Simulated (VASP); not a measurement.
# Au (Fm-3m) in VASP: single point with PBE

Aim: the single point of Au with PBE.

All numbers are computed with VASP 6.6.1; they aren't measurements. Logs are shortened: lines on timing, memory, paths and dates and some standing lists are left out, and cuts for length are marked.

## Step 1: The cell of the first run

It takes space group Fm-3m (No. 225, cubic). Conventional cell: a = 3.987 Å, b = 3.987 Å, c = 3.987 Å, α = 90.00°, β = 90.00°, γ = 90.00°. Au (site symmetry m-3m) has 12 Au at 2.82 Å within 3.7 Å.

## Step 2: Single point, PBE

Contents of INCAR:

```
SYSTEM = Au
PREC     = Accurate       ! precision mode
ENCUT    = 500            ! plane-wave cutoff, eV
EDIFF    = 1E-6           ! SCF threshold, eV
ISMEAR   = 1              ! smearing method
SIGMA    = 0.05           ! smearing width, eV
LREAL    = .False.        ! projectors in reciprocal space
LASPH    = .True.         ! aspherical terms in the spheres
NELM     = 120            ! most SCF steps
ALGO     = Normal         ! electronic algorithm
ISIF     = 2              ! what is computed and relaxed
LWAVE    = .False.        ! write WAVECAR
LCHARG   = .False.        ! write CHGCAR
GGA      = PE             ! functional
NBANDS   = 12             ! bands
GGA_COMPAT= .False.
```

Contents of KPOINTS:

```
Automatic mesh
0
Gamma
  21 21 21
  0 0 0
```

Contents of POSCAR:

```
Au
1.0
    0.0000000000      1.9934577312      1.9934577312
    1.9934577312      0.0000000000      1.9934577312
    1.9934577312      1.9934577312      0.0000000000
Au
1
Direct
    0.0000000000      0.0000000000      0.0000000000
```

Potentials or basis: VASP PAW PBE potentials, release 64 (Au).

Launch:

```bash
cat potpaw_PBE.64/Au/POTCAR > POTCAR
mpirun -np 1 vasp_std > vasp.out
```

OUTCAR:

```text
SYSTEM = Au
   PREC = Accurate
   ENCUT = 500
   EDIFF = 1E-6
   ISMEAR = 1
   LREAL = .False.
   LASPH = .True.
   NELM = 120
   ISIF = 2
   GGA = PE

 ion  position               nearest neighbor table
   1  0.000  0.000  0.000-

  LATTYP: Found a face centered cubic cell.
 ALAT       =     3.9869154624

  Lattice vectors:

 A1 = (   0.0000000000,   1.9934577312,   1.9934577312)
 A2 = (   1.9934577312,   0.0000000000,   1.9934577312)
 A3 = (   1.9934577312,   1.9934577312,   0.0000000000)

Analysis of symmetry for initial positions (statically):
=====================================================================
 Subroutine PRICEL returns:
 Original cell was already a primitive cell.

 Routine SETGRP: Setting up the symmetry group for a
 face centered cubic supercell.

 Subroutine GETGRP returns: Found 48 space group operations
 (whereof 48 operations were pure point group operations)
 out of a pool of 48 trial point group operations.

The static configuration has the point symmetry O_h .

Analysis of symmetry for dynamics (positions and initial velocities):
=====================================================================
 Subroutine PRICEL returns:
 Original cell was already a primitive cell.

 Routine SETGRP: Setting up the symmetry group for a
 face centered cubic supercell.

 Subroutine GETGRP returns: Found 48 space group operations
 (whereof 48 operations were pure point group operations)
 out of a pool of 48 trial point group operations.

The dynamic configuration has the point symmetry O_h .

 Subroutine INISYM returns: Found 48 space group operations
 (whereof 48 operations are pure point group operations),
 and found     1 'primitive' translations

----------------------------------------------------------------------------------------

                                     Primitive cell

  volume of cell :      15.8435

  direct lattice vectors                    reciprocal lattice vectors
     0.000000000  1.993457731  1.993457731    -0.250820467  0.250820467  0.250820467
     1.993457731  0.000000000  1.993457731     0.250820467 -0.250820467  0.250820467
     1.993457731  1.993457731  0.000000000     0.250820467  0.250820467 -0.250820467

  length of vectors
     2.819174959  2.819174959  2.819174959     0.434433793  0.434433793  0.434433793

  position of ions in fractional coordinates (direct lattice)
     0.000000000  0.000000000  0.000000000

  ion indices of the primitive-cell ions
   primitive index   ion index
                 1           1

----------------------------------------------------------------------------------------

 KPOINTS: Automatic mesh

Automatic generation of k-mesh.
 Grid dimensions read from file:
 generate k-points for:   21   21   21

 Generating k-lattice:

  Cartesian coordinates                     Fractional coordinates (reciprocal lattice)
    -0.011943832  0.011943832  0.011943832     0.047619048  0.000000000  0.000000000
     0.011943832 -0.011943832  0.011943832     0.000000000  0.047619048  0.000000000
     0.011943832  0.011943832 -0.011943832     0.000000000  0.000000000  0.047619048

  Length of vectors
     0.020687323  0.020687323  0.020687323

  Shift w.r.t. Gamma in fractional coordinates (k-lattice)
     0.000000000  0.000000000  0.000000000

 Subroutine IBZKPT returns following result:
 ===========================================

 Found    286 irreducible k-points:

 Following reciprocal coordinates:
            Coordinates               Weight
  0.000000  0.000000  0.000000      1.000000
  0.047619  0.000000  0.000000      8.000000
  0.095238  0.000000  0.000000      8.000000
  0.142857  0.000000  0.000000      8.000000
  0.190476  0.000000  0.000000      8.000000
  0.238095  0.000000  0.000000      8.000000
[... 16 lines left out ...]
 -0.428571  0.047619  0.000000     24.000000
 -0.380952  0.047619  0.000000     24.000000
 [... further k-points ...]
   k-points           NKPTS =    286   k-points in BZ     NKDIM =    286   number of bands    NBANDS=     12
   number of dos      NEDOS =    301   number of ions     NIONS =      1
   total plane-waves  NPLWV =  13824
   dimension x,y,z NGX =    24 NGY =   24 NGZ =   24
   dimension x,y,z NGXF=    48 NGYF=   48 NGZF=   48
   ions per type =               1
   NGX,Y,Z   is equivalent  to a cutoff of  14.15, 14.15, 14.15 a.u.
   NGXF,Y,Z  is equivalent  to a cutoff of  28.31, 28.31, 28.31 a.u.
 SYSTEM =  Au
   PREC   = accura    normal or accurate (medium, high low for compatibility)
   ISTART =      0    job   : 0-new  1-cont  2-samecut
   ICHARG =      2    charge: 1-file 2-atom 10-const
   ISPIN  =      1    spin polarized calculation?
   LNONCOLLINEAR =      F non collinear calculations
   LSORBIT =      F    spin-orbit coupling
   LASPH  =      T    aspherical Exc in radial PAW
   ENCUT  =  500.0 eV  36.75 Ry    6.06 a.u.   5.14  5.14  5.14*2*pi/ulx,y,z
   NELM   =    120;   NELMIN=  2; NELMDL= -5     # of ELM steps
   EDIFF  = 0.1E-05   stopping-criterion for ELM
   LREAL  =      F    real-space projection
   EDIFFG = 0.1E-04   stopping-criterion for IOM
   NSW    =      0    number of steps for IOM
   IBRION =     -1    ionic relax: 0-MD 1-quasi-New 2-CG
   NFREE  =      0    steps in history (QN), initial steepest desc. (CG)
   ISIF   =      2    stress and relaxation
   ISYM   =      2    0-nonsym 1-usesym 2-fastsym
   POTIM  = 0.5000    time-step for ionic-motion
   TEBEG  =    0.0;   TEEND  =   0.0 temperature during run
   PSTRESS=    0.0 pullay stress
   NELECT =      11.0000    total number of electrons
   NUPDOWN=      -1.0000    fix difference up-down
   EMIN   =  10.00;   EMAX   =-10.00  energy-range for DOS
   EFERMI =   0.00;   METHOD = LEGACY
   ISMEAR =     1;   SIGMA  =   0.05  broadening in eV -4-tet -1-fermi 0-gaus
   EFERMI_NEDOS =   21; number of points for ismear=-14 and -15
   IALGO  =     38    algorithm
   IMIX   =      4    mixing-type and parameters
     AMIX     =   0.40;   BMIX     =  1.00
     AMIX_MAG =   1.60;   BMIX_MAG =  1.00
  volume/ion in A,a.u.               =      15.84       106.92
  Fermi-wavevector in a.u.,A,eV,Ry     =   1.449624  2.739392 28.591414  2.101410
  Thomas-Fermi vector in A             =   2.567329
   LORBIT       =      0    0 simple, 1 ext, 2 COOP (PROOUT), +10 PAW based schemes
   GGA     = PE    functional components
   LHFCALC =     F    Hartree Fock is set to
   AEXX    =    0.0000 exact exchange contribution
   IVDW    =     0    specifies the selected vdW correction
   LEPSILON=     F    determine dielectric tensor
   LRPA    =     F    only Hartree local field effects (RPA)
 non-spin polarized calculation
 Methfessel and Paxton  Order N= 1 SIGMA  =   0.05
  energy-cutoff  :      500.00
  volume of cell :       15.84
 maximum number of plane-waves:       419
 NGX is ok and might be reduce to    24

 number of electron      11.0000002 magnetization

 Free energy of the ion-electron system (eV)
  ---------------------------------------------------
  ext. energy  EPLUGINS =         0.00000000
  ---------------------------------------------------
  free energy    TOTEN  =        -3.07631745 eV

  energy without entropy =       -3.07633179  energy(sigma->0) =       -3.07632223

 E-fermi :  10.8437     XC(G=0): -13.1594

 val. band max:       10.8365783636   @ k =  -0.3810   0.1429   0.0476
 cond. band min:      10.8949359285   @ k =  -0.4762   0.0952   0.0000
 fundamental gap:      0.0583575649
 Fermi energy:        10.8437480326

 k-point     1 :       0.0000    0.0000    0.0000
  band No.  band energies     occupation
      1       0.0867      2.00000
      2       5.6313      2.00000
      3       5.6313      2.00000
      4       5.6313      2.00000
      5       7.3521      2.00000
      6       7.3521      2.00000
      7      25.1341      0.00000
      8      29.5572      0.00000
      9      29.5572      0.00000
     10      29.5572      0.00000
     11      34.7055      0.00000
     12      40.2179      0.00000

 k-point     2 :       0.0476    0.0000    0.0000
  band No.  band energies     occupation
      1       0.1717      2.00000
      2       5.6004      2.00000
      3       5.6624      2.00000
      4       5.6624      2.00000
      5       7.3368      2.00000
      6       7.3368      2.00000
      7      25.2471      0.00000
      8      29.0188      0.00000
      9      29.6702      0.00000
     10      29.6702      0.00000
     11      35.2325      0.00000
     12      39.0080      0.00000

 k-point     3 :       0.0952    0.0000    0.0000
  band No.  band energies     occupation
      1       0.4216      2.00000
      2       5.5182      2.00000
      3       5.7469      2.00000
      4       5.7469      2.00000
      5       7.3011      2.00000
      6       7.3011      2.00000
      7      25.5514      0.00000
      8      27.8175      0.00000
      9      29.9986      0.00000
     10      29.9986      0.00000
     11      35.7659      0.00000
     12      37.9609      0.00000
[... 286 lines left out ...]
 k-point    23 :      -0.4286    0.0476    0.0000
  band No.  band energies     occupation
      1       2.7926      2.00000
      2       5.5743      2.00000
      3       5.6521      2.00000
      4       7.9961      2.00000
      5       8.5421      2.00000
      6       9.5186      2.00000
      7      15.0972      0.00000
      8      24.8063      0.00000
      9      28.0627      0.00000
     10      28.8067      0.00000
     11      36.3118      0.00000
     12      36.7236      0.00000

 k-point    24 :      -0.3810    0.0476    0.0000
  band No.  band energies     occupation
      1       2.7833      2.00000
      2       5.6452      2.00000
      3       5.7108      2.00000
      4       7.3533      2.00000
      5       8.2850      2.00000
      6       8.9268      2.00000
      7      16.6597      0.00000
      8      25.0783      0.00000
      9      28.3859      0.00000
     10      29.5973      0.00000
     11      35.4404      0.00000
     12      36.2566      0.00000

 [... further k-points ...]

------------------------ aborting loop because EDIFF is reached ----------------------------------------

  FORCE on cell =-STRESS in cart. coord.  units (eV):
  Direction    XX          YY          ZZ          XY          YZ          ZX
  --------------------------------------------------------------------------------------
  -------------------------------------------------------------------------------------
  Total        2.4592695      2.4592695      2.4592695      0.0000000     -0.0000000     -0.0000000
  in kB      248.6941808    248.6941808    248.6941808      0.0000000     -0.0000000     -0.0000000
  external PRESSURE =     248.6941808 kB  Pullay stress =       0.0000000 kB

 VOLUME and BASIS-vectors are now :
 -----------------------------------------------------------------------------
  energy-cutoff  :      500.00
  volume of cell :       15.84
      direct lattice vectors                 reciprocal lattice vectors
     0.000000000  1.993457731  1.993457731    -0.250820467  0.250820467  0.250820467
     1.993457731  0.000000000  1.993457731     0.250820467 -0.250820467  0.250820467
     1.993457731  1.993457731  0.000000000     0.250820467  0.250820467 -0.250820467

 POSITION                                       TOTAL-FORCE (eV/Angst)
 -----------------------------------------------------------------------------------
      0.00000      0.00000      0.00000         0.000000      0.000000      0.000000
 -----------------------------------------------------------------------------------
    total drift:                               -0.000000      0.000000      0.000000

  FREE ENERGIE OF THE ION-ELECTRON SYSTEM (eV)
  ---------------------------------------------------
  free  energy   TOTEN  =        -3.0763174495 eV

  energy  without entropy=       -3.0763317893  energy(sigma->0) =       -3.07632223
```

Wall time 22 s (1 thread of Intel Xeon (Emerald Rapids), shared host); peak memory 0.18 GiB.

Results:

* Free energy: -3.0763 eV
* Pressure: 24.9 GPa
* Band gap on the k mesh: zero (an odd number of electrons rules out a gap without spin polarisation)

Caveat: the cell stands under pressure; spin-orbit coupling is left out, which moves the levels of the heavy elements.

The gap in the log of VASP goes by the Fermi energy; the results here count the filled bands.